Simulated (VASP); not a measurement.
# KPt (P-6m2) in VASP: a series of runs

The runs below take KPt through single point, with LDA.

Program: VASP 6.6.1. These are calculated values, not measurements. Logs are shortened: lines on timing, memory, paths and dates and some standing lists are left out, and cuts for length are marked.

**1. The cell of the first run**

The structure is hexagonal, space group P-6m2 (No. 187). Conventional cell: a = 2.950 Å, b = 2.950 Å, c = 5.255 Å, α = 90.00°, β = 90.00°, γ = 120.00°. Within 3.9 Å of K (site symmetry -6m2) lie 6 K at 2.95 Å and 6 Pt at 3.13 Å. Within 3.9 Å of Pt (site symmetry -6m2) lie 6 Pt at 2.95 Å and 6 K at 3.13 Å.

**2. Single point, LDA**

INCAR reads:

```
SYSTEM = KPt
PREC = Accurate
ENCUT = 500
EDIFF = 1E-6
ISMEAR = 1
SIGMA = 0.05
LREAL = .False.
LASPH = .True.
NELM = 120
ALGO = Normal
ISIF = 2
LWAVE = .False.
LCHARG = .False.
NBANDS = 16
GGA_COMPAT = .False.
```

KPOINTS reads:

```
Automatic mesh
0
Gamma
  11 11 6
  0 0 0
```

POSCAR reads:

```
KPt
1.0
    2.9499753588      0.0000000000      0.0000000000
   -1.4749881709      2.5547538619      0.0000000000
    0.0000000000      0.0000000000      5.2549574765
K Pt
1 1
Direct
    0.3333333333      0.6666666667      0.5000000000
    0.0000000000      0.0000000000      0.0000000000
```

Potentials or basis: VASP PAW LDA potentials, release 64 (K_sv, Pt).

Started as:

```console
> cat potpaw_LDA.64/K_sv/POTCAR potpaw_LDA.64/Pt/POTCAR > POTCAR
> mpirun -np 1 vasp_std > vasp.out
```

OUTCAR:

```text
SYSTEM = KPt
   PREC = Accurate
   ENCUT = 500
   EDIFF = 1E-6
   ISMEAR = 1
   LREAL = .False.
   LASPH = .True.
   NELM = 120
   ISIF = 2

 ion  position               nearest neighbor table
   1  0.333  0.667  0.500-   2 3.13   2 3.13   2 3.13   2 3.13   2 3.13   2 3.13
   2  0.000  0.000  0.000-   1 3.13   1 3.13   1 3.13   1 3.13   1 3.13   1 3.13

  LATTYP: Found a hexagonal cell.
 ALAT       =     2.9499753588
 C/A-ratio  =     1.7813563970

  Lattice vectors:

 A1 = (   2.9499753588,   0.0000000000,   0.0000000000)
 A2 = (  -1.4749881709,   2.5547538619,   0.0000000000)
 A3 = (   0.0000000000,   0.0000000000,   5.2549574765)

Analysis of symmetry for initial positions (statically):
=====================================================================
 Subroutine PRICEL returns:
 Original cell was already a primitive cell.

 Routine SETGRP: Setting up the symmetry group for a
 hexagonal supercell.

 Subroutine GETGRP returns: Found 12 space group operations
 (whereof 12 operations were pure point group operations)
 out of a pool of 24 trial point group operations.

The static configuration has the point symmetry D_3h.

Analysis of symmetry for dynamics (positions and initial velocities):
=====================================================================
 Subroutine PRICEL returns:
 Original cell was already a primitive cell.

 Routine SETGRP: Setting up the symmetry group for a
 hexagonal supercell.

 Subroutine GETGRP returns: Found 12 space group operations
 (whereof 12 operations were pure point group operations)
 out of a pool of 24 trial point group operations.

The dynamic configuration has the point symmetry D_3h.

 Subroutine INISYM returns: Found 12 space group operations
 (whereof 12 operations are pure point group operations),
 and found     1 'primitive' translations

----------------------------------------------------------------------------------------

                                     Primitive cell

  volume of cell :      39.6038

  direct lattice vectors                    reciprocal lattice vectors
     2.949975359  0.000000000  0.000000000     0.338985882  0.195713636  0.000000000
    -1.474988171  2.554753862  0.000000000     0.000000000  0.391427141  0.000000000
     0.000000000  0.000000000  5.254957476     0.000000000  0.000000000  0.190296497

  length of vectors
     2.949975359  2.949975830  5.254957476     0.391427204  0.391427141  0.190296497

  position of ions in fractional coordinates (direct lattice)
     0.333333333  0.666666667  0.500000000
     0.000000000  0.000000000  0.000000000

  ion indices of the primitive-cell ions
[... 73 lines left out ...]
   ENCUT  =  500.0 eV  36.75 Ry    6.06 a.u.   5.38  5.38  9.58*2*pi/ulx,y,z
   NELM   =    120;   NELMIN=  2; NELMDL= -5     # of ELM steps
   EDIFF  = 0.1E-05   stopping-criterion for ELM
   LREAL  =      F    real-space projection
   EDIFFG = 0.1E-04   stopping-criterion for IOM
   NSW    =      0    number of steps for IOM
   IBRION =     -1    ionic relax: 0-MD 1-quasi-New 2-CG
   NFREE  =      0    steps in history (QN), initial steepest desc. (CG)
   ISIF   =      2    stress and relaxation
   ISYM   =      2    0-nonsym 1-usesym 2-fastsym
   POTIM  = 0.5000    time-step for ionic-motion
   TEBEG  =    0.0;   TEEND  =   0.0 temperature during run
   PSTRESS=    0.0 pullay stress
   NELECT =      19.0000    total number of electrons
   NUPDOWN=      -1.0000    fix difference up-down
   EMIN   =  10.00;   EMAX   =-10.00  energy-range for DOS
   EFERMI =   0.00;   METHOD = LEGACY
   ISMEAR =     1;   SIGMA  =   0.05  broadening in eV -4-tet -1-fermi 0-gaus
   EFERMI_NEDOS =   21; number of points for ismear=-14 and -15
   IALGO  =     38    algorithm
   IMIX   =      4    mixing-type and parameters
     AMIX     =   0.40;   BMIX     =  1.00
     AMIX_MAG =   1.60;   BMIX_MAG =  1.00
  volume/ion in A,a.u.               =      19.80       133.63
  Fermi-wavevector in a.u.,A,eV,Ry     =   1.281584  2.421843 22.346999  1.642458
  Thomas-Fermi vector in A             =   2.413946
   LORBIT       =      0    0 simple, 1 ext, 2 COOP (PROOUT), +10 PAW based schemes
   GGA     = CA    functional components
   LHFCALC =     F    Hartree Fock is set to
   AEXX    =    0.0000 exact exchange contribution
   IVDW    =     0    specifies the selected vdW correction
   LEPSILON=     F    determine dielectric tensor
   LRPA    =     F    only Hartree local field effects (RPA)
 non-spin polarized calculation
 Methfessel and Paxton  Order N= 1 SIGMA  =   0.05
  energy-cutoff  :      500.00
  volume of cell :       39.60
 maximum number of plane-waves:      1033
 NGX is ok and might be reduce to    24

 number of electron      18.9999998 magnetization

 Free energy of the ion-electron system (eV)
  ---------------------------------------------------
  ext. energy  EPLUGINS =         0.00000000
  ---------------------------------------------------
  free energy    TOTEN  =        -8.26736662 eV

  energy without entropy =       -8.26689371  energy(sigma->0) =       -8.26720898

 E-fermi :   5.7016     XC(G=0): -11.2563

 val. band max:        5.7000260478   @ k =   0.4545   0.0000   0.1667
 cond. band min:       5.7228202769   @ k =   0.4545   0.0000   0.5000
 fundamental gap:      0.0227942291
 Fermi energy:         5.7015917102

 k-point     1 :       0.0000    0.0000    0.0000
  band No.  band energies     occupation
      1     -26.2707      2.00000
      2      -9.7858      2.00000
      3      -8.6363      2.00000
      4      -8.6363      2.00000
      5      -1.0656      2.00000
      6       2.1831      2.00000
[... 433 lines left out ...]
      3      -9.5430      2.00000
      4      -8.9655      2.00000
      5       0.7121      2.00000
      6       2.5768      2.00000
[... 8 lines left out ...]
     15      13.6843      0.00000
     16      14.3016      0.00000

 [... further k-points ...]
[... 5 lines left out ...]
  --------------------------------------------------------------------------------------
  -------------------------------------------------------------------------------------
  Total       -1.1870212     -1.1870215     -0.4130639      0.0000002     -0.0000000      0.0000000
  in kB      -48.0211333    -48.0211431    -16.7105666      0.0000092     -0.0000000      0.0000000
  external PRESSURE =     -37.5842810 kB  Pullay stress =       0.0000000 kB

 VOLUME and BASIS-vectors are now :
 -----------------------------------------------------------------------------
  energy-cutoff  :      500.00
  volume of cell :       39.60
      direct lattice vectors                 reciprocal lattice vectors
     2.949975359  0.000000000  0.000000000     0.338985882  0.195713636  0.000000000
    -1.474988171  2.554753862  0.000000000     0.000000000  0.391427141  0.000000000
     0.000000000  0.000000000  5.254957476     0.000000000  0.000000000  0.190296497

 POSITION                                       TOTAL-FORCE (eV/Angst)
 -----------------------------------------------------------------------------------
     -0.00000      1.70317      2.62748         0.000000      0.000000      0.000000
      0.00000      0.00000      0.00000        -0.000000      0.000000      0.000000
 -----------------------------------------------------------------------------------
    total drift:                                0.000000     -0.000000     -0.000000

  FREE ENERGIE OF THE ION-ELECTRON SYSTEM (eV)
  ---------------------------------------------------
  free  energy   TOTEN  =        -8.2673666206 eV

  energy  without entropy=       -8.2668937132  energy(sigma->0) =       -8.26720898
```

OSZICAR:

```text
N       E                     dE             d eps       ncg     rms          rms(c)
DAV:   1     0.120206856386E+03    0.12021E+03   -0.88812E+03  2104   0.105E+03
DAV:   2    -0.387149019096E+01   -0.12408E+03   -0.11592E+03  2576   0.302E+02
DAV:   3    -0.867666106388E+01   -0.48052E+01   -0.47706E+01  3528   0.470E+01
DAV:   4    -0.873119400854E+01   -0.54533E-01   -0.54523E-01  2384   0.410E+00
DAV:   5    -0.873271220760E+01   -0.15182E-02   -0.15182E-02  3128   0.538E-01    0.104E+01
DAV:   6    -0.836957875644E+01    0.36313E+00   -0.10795E+00  2088   0.648E+00    0.514E+00
DAV:   7    -0.829198452947E+01    0.77594E-01   -0.18664E-01  2584   0.263E+00    0.395E+00
DAV:   8    -0.826909240170E+01    0.22892E-01   -0.10986E-01  2664   0.209E+00    0.792E-01
DAV:   9    -0.826756571819E+01    0.15267E-02   -0.67061E-03  2392   0.768E-01    0.130E-01
DAV:  10    -0.826737962185E+01    0.18610E-03   -0.58496E-04  2736   0.159E-01    0.592E-02
DAV:  11    -0.826737662527E+01    0.29966E-05   -0.12178E-04  2368   0.946E-02    0.309E-02
DAV:  12    -0.826736656637E+01    0.10059E-04   -0.25420E-05  2448   0.314E-02    0.308E-03
DAV:  13    -0.826736662059E+01   -0.54220E-07   -0.69796E-07  1656   0.600E-03
   1 F= -.82673666E+01 E0= -.82672090E+01  d E =-.472907E-03
```

Wall time 36 s (1 thread of Intel Xeon 8481C, shared host); peak memory 0.17 GiB.

Results:

| Property | Result |
| --- | --- |
| Free energy | -8.2674 eV |
| Pressure | -3.8 GPa |
| Band gap on the k mesh | zero (an odd number of electrons rules out a gap without spin polarisation) |

Stress tensor (GPa, compression positive):
```
-4.80  0.00  0.00
 0.00 -4.80  0.00
 0.00  0.00 -1.67
```

Caveat: the cell stands under tension; spin-orbit coupling is left out, which moves the levels of the heavy elements.

**3. Single point, LDA**

This run uses another cell than the first one, of 21.37 Å³/atom.

INCAR reads:

```
  ALGO = Normal
  EDIFF = 1E-6
  ENCUT = 500
  GGA = CA
  GGA_COMPAT = F
  ISIF = 2
  ISMEAR = 1
  LASPH = T
  LCHARG = F
  LREAL = F
  LWAVE = F
  NBANDS = 16
  NELM = 120
  PREC = Accurate
  SIGMA = 0.05
```

KPOINTS reads:

```
k-points
0
Gamma
  11 11 6
```

POSCAR reads:

```
KPt
1.0
    3.0256485131      0.0000000000      0.0000000000
   -1.5128247607      2.6202887426      0.0000000000
    0.0000000000      0.0000000000      5.3897583341
K Pt
1 1
Direct
    0.3333333333      0.6666666667      0.5000000000
    0.0000000000      0.0000000000      0.0000000000
```

Potentials or basis: VASP PAW LDA potentials, release 64 (K_sv, Pt).

Started as:

```console
> cat potpaw_LDA.64/K_sv/POTCAR potpaw_LDA.64/Pt/POTCAR > POTCAR
> mpirun -np 1 vasp_std > vasp.out
```

It took 21 s on 1 thread of Intel Xeon (Emerald Rapids), shared host; peak memory 0.17 GiB.

Results (log left out):

| Property | Result |
| --- | --- |
| Free energy | -8.1540 eV |
| Pressure | -7.7 GPa |
| Band gap on the k mesh | zero (an odd number of electrons rules out a gap without spin polarisation) |

Stress tensor (GPa, compression positive):
```
-8.18  0.00  0.00
 0.00 -8.18  0.00
 0.00  0.00 -6.82
```

Levels at points of the mesh, in eV from the Fermi level:
```
           k point  band 8  band 9  band 10  band 11  band 12  band 13
(0.00, 0.00, 0.00)   -2.26   -0.93    -0.93     1.65     1.74     5.64
(0.00, 0.00, 0.50)   -2.27   -1.47    -0.93    -0.93     2.82     5.78
```

Caveat: the cell stands under tension; spin-orbit coupling is left out, which moves the levels of the heavy elements.

(Part 1 of 2 ends here.)

The gap in the log of VASP goes by the Fermi energy; the results here count the filled bands.